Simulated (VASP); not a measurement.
AlAs: electric field gradients with PBEsol

Crystal: AlAs.

```
CELL_PARAMETERS angstrom
0.00000 2.83040 2.80210
2.83040 0.00000 2.80210
2.83040 2.83040 0.00000
ATOMIC_POSITIONS crystal
Al 0.00000 0.00000 0.00000
As 0.75000 0.75000 0.75000
```

This cell differs from its parent crystal: zz strain of -1 %.

| Quantity | Value |
| --- | --- |
| Program | VASP 6.6.1 |
| Task | electric field gradients |
| Functional | PBEsol |
| Potentials or basis | VASP PAW PBE potentials, release 64 (Al, As) |
| Cutoff | 400 eV |
| k mesh | 11 × 11 × 11 |
| Occupations | fermi-dirac, width 0.05 eV |
| Spin | no spin polarisation |
| Dipole correction | no |
| Further INCAR settings | ALGO = Normal; EDIFF = 1e-08; NBANDS = 11 |

```yaml
Pressure: 1.6 GPa
Band_gap_on_the_k_mesh: 1.29 eV (least direct gap 2.03 eV)
Largest_electric_field_gradient_by_atom: Al +0.7; As -2.4 V/Å²
```

Stress tensor (GPa, compression positive):
```
1.41 0.00 0.00
0.00 1.41 0.00
0.00 0.00 1.92
```

Levels at points of the mesh, in eV from the valence-band top:
| k point | band 1 | band 2 | band 3 | band 4 | band 5 | band 6 | band 7 | band 8 |
| --- | --- | --- | --- | --- | --- | --- | --- | --- |
| (0.00, 0.00, 0.00) | -11.98 | -0.05 | -0.05 | 0.00 | 2.03 | 4.24 | 4.25 | 4.25 |

Electric field gradients, principal values (V/Å²):
```
atom   least  middle  greatest (by size)
1 Al  -0.370  -0.370               0.740
2 As   1.214   1.215              -2.429
```

Run time: 46 s on 1 thread of AMD EPYC 7R43 64-Core Processor (Zen 3), on a shared host, peak memory 0.15 GiB.

Caveat: the cell differs from its parent crystal (zz strain of -1 %); without QUAD_EFG the Cq values of the log hold for a quadrupole moment of 1 mb, not for the nuclei; the PAW data sets were made with another functional, which shifts forces and pressure a little. A k mesh can miss the band edges.
